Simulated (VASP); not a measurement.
# Si62P (a cell with a defect) in VASP: single point with PBE

Aim: the single point of Si62P (a cell with a defect) with PBE.

All numbers are computed with VASP 6.6.1; they aren't measurements. Logs are shortened: lines on timing, memory, paths and dates and some standing lists are left out, and cuts for length are marked.

## Step 1: The cell of the first run

The cell holds a defect, 63 atoms: a = 10.860 Å, b = 10.860 Å, c = 10.860 Å, α = 90.00°, β = 90.00°, γ = 90.00°.

## Step 2: Single point, PBE, collinear spin

File INCAR:

```
SYSTEM = Si62P
PREC = Accurate
ENCUT = 520
EDIFF = 1E-6
ISMEAR = 0
SIGMA = 0.02
LREAL = Auto
LASPH = .True.
NELM = 150
ALGO = Normal
ISIF = 2
LWAVE = .False.
LCHARG = .False.
ISPIN = 2
MAGMOM = 0 0 0 0 0 0 0 0 0 0 0 0 0 0 0 0 0 0 0 0 0 0 0 0 0 0 0 0 0 0 0 0 0 0 0 0 0 0 0 0 0 0 0 0 0 0 0 0 0 0 0 0 0 0.15 0 0 0 0 0 0 0 0 0
LORBIT = 11
GGA = PE
NBANDS = 168
```

File KPOINTS:

```
Automatic mesh
0
Gamma
  1 1 1
  0 0 0
```

File POSCAR:

```
Si62P
1.0
   10.8600000000      0.0000000000      0.0000000000
    0.0000000000     10.8600000000      0.0000000000
    0.0000000000      0.0000000000     10.8600000000
Si P
62 1
Direct
    0.4999258748      0.0000741252      0.0009743094
    0.6194412523      0.1250033149      0.1305458564
    0.7467609576      0.2494607735      0.0015920810
    0.8727392265      0.3756292818      0.1243707182
    0.7470087477      0.0006561694      0.2538628913
    0.8756045120      0.1249178637      0.3750821363
   -0.0002111418      0.0007686004     -0.0002111418
    0.1250502762      0.1269983425      0.1250502762
    0.2487261510      0.2512738490     -0.0019662983
    0.3730016575      0.3749497238      0.1250502762
    0.4992313996      0.5002111418     -0.0002111418
    0.6233935543      0.6257922652      0.1270005525
    0.7506983425      0.7493016575      0.0020768877
    0.8742077348      0.8766064457      0.1270005525
    0.2544019337      0.0140901473      0.2544019337
    0.4859098527      0.2455980663      0.2544019337
    0.6194412523      0.3694541436      0.3749966851
    0.7467609576      0.4984079190      0.2505392265
    0.8750910681      0.6249089319      0.3745698895
    0.6239569061      0.1160968692      0.6239569061
    0.7470087477      0.2461371087      0.4993438306
    0.8742077348      0.3729994475      0.6233935543
    0.7514600368     -0.0024663904      0.7514600368
    0.8750910681      0.1254301105      0.8750910681
   -0.0006001842      0.5006001842     -0.0006001842
    0.1243707182      0.6272607735      0.1243707182
    0.2505392265      0.7532390424      0.0015920810
    0.3749966851      0.8805587477      0.1305458564
   -0.0019662983      0.2512738490      0.2487261510
    0.1250502762      0.3749497238      0.3730016575
    0.2487261510      0.5019662983      0.2487261510
    0.3750821363      0.6243954880      0.3750821363
    0.4993438306      0.7529912523      0.2538628913
    0.6239569061      0.8760430939      0.3839031308
    0.0009743094      0.0000741252      0.4999258748
    0.1305458564      0.1250033149      0.6194412523
    0.2544019337      0.2455980663      0.4859098527
    0.3749966851      0.3694541436      0.6194412523
    0.4999258748      0.4990256906      0.4999258748
    0.6261899632      0.6224888582      0.6261899632
    0.7514600368      0.7485399632      0.5024663904
    0.8775111418      0.8738100368      0.6261899632
    0.2538628913      0.0006561694      0.7470087477
    0.3750821363      0.1249178637      0.8756045120
    0.4993438306      0.2461371087      0.7470087477
    0.6233935543      0.3729994475      0.8742077348
    0.7506983425      0.4979231123      0.7506983425
    0.8751565378      0.6248434622      0.8751565378
    0.0015920810      0.7532390424      0.2505392265
    0.1305458564      0.8805587477      0.3749966851
   -0.0002111418      0.5002111418      0.4992313996
    0.1270005525      0.6257922652      0.6233935543
    0.2538628913      0.7529912523      0.4993438306
    0.3839031308      0.8760430939      0.6239569061
    0.0015920810      0.2494607735      0.7467609576
    0.1243707182      0.3756292818      0.8727392265
    0.2505392265      0.4984079190      0.7467609576
    0.3745698895      0.6249089319      0.8750910681
    0.5024663904      0.7485399632      0.7514600368
    0.6261899632      0.8738100368      0.8775111418
    0.0020768877      0.7493016575      0.7506983425
    0.1270005525      0.8766064457      0.8742077348
    0.4975499079      0.0024500921      0.4975499079
```

Potentials or basis: VASP PAW PBE potentials, release 64 (Si, P).

Started as:

```
$ cat potpaw_PBE.64/Si/POTCAR potpaw_PBE.64/P/POTCAR > POTCAR
$ mpirun -np 1 vasp_gam > vasp.out
```

OUTCAR:

```text
SYSTEM = Si62P
   PREC = Accurate
   ENCUT = 520
   EDIFF = 1E-6
   ISMEAR = 0
   LREAL = Auto
   LASPH = .True.
   NELM = 150
   ISIF = 2
   ISPIN = 2
   LORBIT = 11
   GGA = PE

 ion  position               nearest neighbor table
   1  0.500  0.000  0.001-   2 2.35  28 2.35  44 2.35  60 2.36
   2  0.619  0.125  0.131-   1 2.35   5 2.35  16 2.37   3 2.39
   3  0.747  0.249  0.002-  46 2.35   4 2.35  24 2.38   2 2.39
   4  0.873  0.376  0.124-  29 2.35  18 2.35   3 2.35  25 2.36
   5  0.747  0.001  0.254-   6 2.35   2 2.35  34 2.37  14 2.37
   6  0.876  0.125  0.375-   5 2.35  21 2.35  35 2.35  29 2.35
   7  1.000  0.001  1.000-  24 2.35   8 2.36  14 2.36  62 2.36
   8  0.125  0.127  0.125-  15 2.33  29 2.35   9 2.35   7 2.36
   9  0.249  0.251  0.998-  56 2.35  10 2.35   8 2.35  44 2.35
  10  0.373  0.375  0.125-  16 2.33  31 2.35   9 2.35  11 2.36
  11  0.499  0.500  1.000-  58 2.35  10 2.36  46 2.36  12 2.36
  12  0.623  0.626  0.127-  18 2.35  13 2.36  11 2.36  33 2.37
  13  0.751  0.749  0.002-  60 2.34  14 2.36  12 2.36  48 2.36
  14  0.874  0.877  0.127-  49 2.35  13 2.36   7 2.36   5 2.37
  15  0.254  0.014  0.254-   8 2.33  28 2.37  50 2.37
  16  0.486  0.246  0.254-  10 2.33   2 2.37  17 2.37
  17  0.619  0.369  0.375-  39 2.35  21 2.35  16 2.37  18 2.39
[... 43 lines left out ...]
  61  0.002  0.749  0.751-  42 2.34  52 2.36  62 2.36  48 2.36
  62  0.127  0.877  0.874-  27 2.35  61 2.36   7 2.36  43 2.37
  63  0.498  0.002  0.498-  20 2.30  54 2.30  34 2.30

  LATTYP: Found a simple cubic cell.
 ALAT       =    10.8600000000

  Lattice vectors:

 A1 = (  10.8600000000,   0.0000000000,   0.0000000000)
 A2 = (   0.0000000000,  10.8600000000,   0.0000000000)
 A3 = (   0.0000000000,   0.0000000000,  10.8600000000)

Analysis of symmetry for initial positions (statically):
=====================================================================
 Subroutine PRICEL returns:
 Original cell was already a primitive cell.

 Routine SETGRP: Setting up the symmetry group for a
 simple cubic supercell.

 Subroutine GETGRP returns: Found  6 space group operations
 (whereof  2 operations were pure point group operations)
 out of a pool of 48 trial point group operations.

The static configuration has the point symmetry C_1h.
 The point group associated with its full space group is C_3v.

Analysis of symmetry for dynamics (positions and initial velocities):
=====================================================================
 Subroutine PRICEL returns:
 Original cell was already a primitive cell.

 Routine SETGRP: Setting up the symmetry group for a
 simple cubic supercell.

 Subroutine GETGRP returns: Found  6 space group operations
 (whereof  2 operations were pure point group operations)
 out of a pool of 48 trial point group operations.

The dynamic configuration has the point symmetry C_1h.
 The point group associated with its full space group is C_3v.

Analysis of structural, dynamic, and magnetic symmetry:
=====================================================================
 Subroutine PRICEL returns:
 Original cell was already a primitive cell.

 Routine SETGRP: Setting up the symmetry group for a
 simple cubic supercell.

 Subroutine GETGRP returns: Found  2 space group operations
 (whereof  1 operations were pure point group operations)
 out of a pool of 48 trial point group operations.

The overall configuration has the point symmetry C_1 .
 The point group associated with its full space group is C_1h.

 Subroutine INISYM returns: Found  2 space group operations
 (whereof  1 operations are pure point group operations),
 and found     1 'primitive' translations

----------------------------------------------------------------------------------------

                                     Primitive cell

  volume of cell :    1280.8241
[... 176 lines left out ...]
   NGXF,Y,Z  is equivalent  to a cutoff of  25.72, 25.72, 25.72 a.u.
 SYSTEM =  Si62P
   PREC   = accura    normal or accurate (medium, high low for compatibility)
   ISTART =      0    job   : 0-new  1-cont  2-samecut
   ICHARG =      2    charge: 1-file 2-atom 10-const
   ISPIN  =      2    spin polarized calculation?
   LNONCOLLINEAR =      F non collinear calculations
   LSORBIT =      F    spin-orbit coupling
   LASPH  =      T    aspherical Exc in radial PAW
   ENCUT  =  520.0 eV  38.22 Ry    6.18 a.u.  20.19 20.19 20.19*2*pi/ulx,y,z
   NELM   =    150;   NELMIN=  2; NELMDL= -5     # of ELM steps
   EDIFF  = 0.1E-05   stopping-criterion for ELM
   LREAL  =      T    real-space projection
   EDIFFG = 0.1E-04   stopping-criterion for IOM
   NSW    =      0    number of steps for IOM
[... 5 lines left out ...]
   TEBEG  =    0.0;   TEEND  =   0.0 temperature during run
   PSTRESS=    0.0 pullay stress
   NELECT =     253.0000    total number of electrons
   NUPDOWN=      -1.0000    fix difference up-down
   EMIN   =  10.00;   EMAX   =-10.00  energy-range for DOS
   EFERMI =   0.00;   METHOD = LEGACY
   ISMEAR =     0;   SIGMA  =   0.02  broadening in eV -4-tet -1-fermi 0-gaus
   EFERMI_NEDOS =   21; number of points for ismear=-14 and -15
   IALGO  =     38    algorithm
   IMIX   =      4    mixing-type and parameters
     AMIX     =   0.40;   BMIX     =  1.00
     AMIX_MAG =   1.60;   BMIX_MAG =  1.00
  volume/ion in A,a.u.               =      20.33       137.20
  Fermi-wavevector in a.u.,A,eV,Ry     =   0.953422  1.801706 12.367880  0.909014
  Thomas-Fermi vector in A             =   2.082076
   LORBIT       =     11    0 simple, 1 ext, 2 COOP (PROOUT), +10 PAW based schemes
   GGA     = PE    functional components
   LHFCALC =     F    Hartree Fock is set to
   AEXX    =    0.0000 exact exchange contribution
   IVDW    =     0    specifies the selected vdW correction
   LEPSILON=     F    determine dielectric tensor
   LRPA    =     F    only Hartree local field effects (RPA)
 spin polarized calculation
 Gauss-broadening in eV      SIGMA  =   0.02
  energy-cutoff  :      520.00
  volume of cell :     1280.82
 maximum number of plane-waves:     17229
 NGX is ok and might be reduce to    84

 number of electron     252.9999988 magnetization       1.0007920

 Free energy of the ion-electron system (eV)
  ---------------------------------------------------
  ext. energy  EPLUGINS =         0.00000000
  ---------------------------------------------------
  free energy    TOTEN  =      -332.85802571 eV

  energy without entropy =     -332.84701815  energy(sigma->0) =     -332.85252193

 E-fermi :   6.2402     XC(G=0):  -9.3331

 val. band max:        6.2370307095   @ k =   0.0000   0.0000   0.0000
 cond. band min:       6.2433279977   @ k =   0.0000   0.0000   0.0000
 fundamental gap:      0.0062972882
 Fermi energy:         6.2401793536

 spin component 1

 k-point     1 :       0.0000    0.0000    0.0000
  band No.  band energies     occupation
      1      -6.3290      1.00000
      2      -5.7462      1.00000
      3      -5.1567      1.00000
      4      -5.1561      1.00000
      5      -5.1336      1.00000
      6      -5.1316      1.00000
[... 130 lines left out ...]
    137       6.8462      0.00000
    138       6.9376      0.00000
 Fermi energy:         6.2401793536

 spin component 2

 k-point     1 :       0.0000    0.0000    0.0000
  band No.  band energies     occupation
      1      -6.3189      1.00000
      2      -5.7377      1.00000
      3      -5.1460      1.00000
      4      -5.1453      1.00000
      5      -5.1217      1.00000
      6      -5.1179      1.00000
[... 130 lines left out ...]
    137       6.8588      0.00000
    138       6.9543      0.00000
 [bands above 138 left out]

------------------------ aborting loop because EDIFF is reached ----------------------------------------

  FORCE on cell =-STRESS in cart. coord.  units (eV):
  Direction    XX          YY          ZZ          XY          YZ          ZX
  --------------------------------------------------------------------------------------
  -------------------------------------------------------------------------------------
  Total       14.1182607     13.7727969     13.7727969     -5.5570463     -5.9423598      5.5570463
  in kB       17.6604719     17.2283327     17.2283327     -6.9512855     -7.4332724      6.9512855
  external PRESSURE =      17.3723791 kB  Pullay stress =       0.0000000 kB

 VOLUME and BASIS-vectors are now :
 -----------------------------------------------------------------------------
  energy-cutoff  :      520.00
  volume of cell :     1280.82
      direct lattice vectors                 reciprocal lattice vectors
    10.860000000  0.000000000  0.000000000     0.092081031  0.000000000  0.000000000
     0.000000000 10.860000000  0.000000000     0.000000000  0.092081031  0.000000000
     0.000000000  0.000000000 10.860000000     0.000000000  0.000000000  0.092081031

 POSITION                                       TOTAL-FORCE (eV/Angst)
 -----------------------------------------------------------------------------------
      5.42920      0.00080      0.01058        -0.010079     -0.000454      0.004078
      6.72713      1.35754      1.41773         0.022082      0.015389     -0.012260
      8.10982      2.70914      0.01729        -0.000655     -0.017299      0.005567
      9.47795      4.07933      1.35067        -0.002468      0.008204     -0.008204
      8.11252      0.00713      2.75695        -0.007201      0.003627      0.002171
      9.50907      1.35661      4.07339        -0.000589     -0.002373      0.002373
[... 55 lines left out ...]
      1.37923      9.51995      9.49390         0.010576      0.005748     -0.005307
      5.40339      0.02661      5.40339        -0.000073     -0.010886      0.010886
 -----------------------------------------------------------------------------------
    total drift:                               -0.002815      0.002828     -0.002828

  FREE ENERGIE OF THE ION-ELECTRON SYSTEM (eV)
  ---------------------------------------------------
  free  energy   TOTEN  =      -332.8580257124 eV

  energy  without entropy=     -332.8470181511  energy(sigma->0) =     -332.85252193

 total charge

# of ion       s       p       d       tot
------------------------------------------
    1        0.739   0.961   0.000   1.700
    2        0.741   0.940   0.000   1.681
    3        0.744   0.940   0.000   1.684
    4        0.738   0.960   0.000   1.698
    5        0.739   0.955   0.000   1.693
    6        0.738   0.963   0.000   1.700
[... 55 lines left out ...]
   62        0.738   0.954   0.000   1.691
   63        1.051   1.466   0.000   2.518
--------------------------------------------------
tot         47.058  60.153   0.000 107.211

 magnetization (x)

# of ion       s       p       d       tot
------------------------------------------
    1       -0.000   0.001   0.000   0.001
    2        0.000   0.008   0.000   0.008
    3        0.001   0.006   0.000   0.006
    4        0.000   0.001   0.000   0.001
    5        0.001  -0.000   0.000   0.001
    6       -0.000  -0.001   0.000  -0.001
[... 55 lines left out ...]
   62        0.000   0.001   0.000   0.001
   63       -0.000   0.005   0.000   0.004
--------------------------------------------------
tot          0.087   0.270   0.000   0.357
```

It took 12 min on 1 thread of Intel Xeon 8481C, shared host; peak memory 1.5 GiB.

Results:

```yaml
Free_energy: -332.8580 eV
Pressure: 1.7 GPa
Largest_force: 0.041 eV/Å
Net_moment: 1.00 μB per cell
Site_moments: Si +0.00, +0.01, -0.00, +0.06, +0.09 (each value once); P +0.00 μB
Valence_electrons_inside_the_program's_atomic_spheres: Si 1.70, 1.68, 1.69, 1.63, 1.64, 1.67 (each value once); P 2.52
```

Forces on the atoms (eV/Å):
```
Si  -0.010  0.000  0.004
Si   0.022  0.015 -0.012
Si  -0.001 -0.017  0.006
Si  -0.002  0.008 -0.008
Si  -0.007  0.004  0.002
Si  -0.001 -0.002  0.002
Si  -0.004 -0.010  0.006
Si   0.012  0.004 -0.001
Si   0.003  0.002  0.006
Si   0.011  0.007 -0.007
Si  -0.019 -0.003  0.003
Si   0.003  0.006 -0.003
Si  -0.005 -0.005 -0.001
Si  -0.005  0.005 -0.001
Si  -0.025 -0.005  0.031
Si   0.002  0.001 -0.001
Si   0.022  0.012 -0.015
Si  -0.001 -0.006  0.017
Si   0.006  0.003 -0.001
Si   0.001 -0.004 -0.012
Si  -0.007 -0.002 -0.004
Si  -0.005  0.001 -0.005
Si  -0.006 -0.001  0.003
Si   0.006  0.001 -0.003
Si  -0.003 -0.007  0.007
Si   0.006  0.003 -0.002
Si  -0.019 -0.005  0.003
Si   0.018  0.020  0.003
Si  -0.002  0.002 -0.002
Si   0.012  0.001 -0.004
Si   0.003 -0.006 -0.002
Si   0.000 -0.002  0.002
Si  -0.007 -0.001  0.004
Si   0.001  0.012  0.004
Si  -0.004 -0.004  0.004
Si   0.009  0.006 -0.001
Si  -0.025 -0.031  0.005
Si   0.018 -0.003 -0.020
Si  -0.010 -0.004  0.000
Si   0.005  0.001 -0.001
Si  -0.006 -0.003  0.001
Si  -0.002  0.005 -0.005
Si   0.003  0.001 -0.001
Si   0.000 -0.002  0.002
Si  -0.007 -0.004  0.001
Si   0.003  0.003 -0.006
Si  -0.005  0.001  0.005
Si   0.002  0.004 -0.004
Si  -0.010 -0.006  0.002
Si   0.009  0.001 -0.006
Si  -0.004 -0.006  0.010
Si   0.011  0.005 -0.006
Si   0.003  0.001 -0.001
Si   0.005  0.014 -0.014
Si  -0.010 -0.002  0.006
Si   0.006  0.002 -0.003
Si  -0.019 -0.003  0.005
Si   0.041  0.001 -0.001
Si  -0.017  0.000  0.000
Si   0.005  0.001 -0.001
Si  -0.012 -0.003  0.003
Si   0.011  0.006 -0.005
P    0.000 -0.011  0.011
```

Levels at points of the mesh, in eV from the Fermi level:
Spin up:
| k point | band 123 | band 124 | band 125 | band 126 | band 127 | band 128 | band 129 | band 130 | band 131 | band 132 |
| --- | --- | --- | --- | --- | --- | --- | --- | --- | --- | --- |
| (0.00, 0.00, 0.00) | -1.22 | -0.83 | -0.83 | -0.42 | 0.00 | 0.00 | 0.18 | 0.19 | 0.19 | 0.26 |
Spin down:
| k point | band 123 | band 124 | band 125 | band 126 | band 127 | band 128 | band 129 | band 130 |
| --- | --- | --- | --- | --- | --- | --- | --- | --- |
| (0.00, 0.00, 0.00) | -1.16 | -0.79 | -0.78 | -0.39 | 0.13 | 0.15 | 0.20 | 0.20 |

Caveat: the k points lie up to 0.58 Å⁻¹ apart.
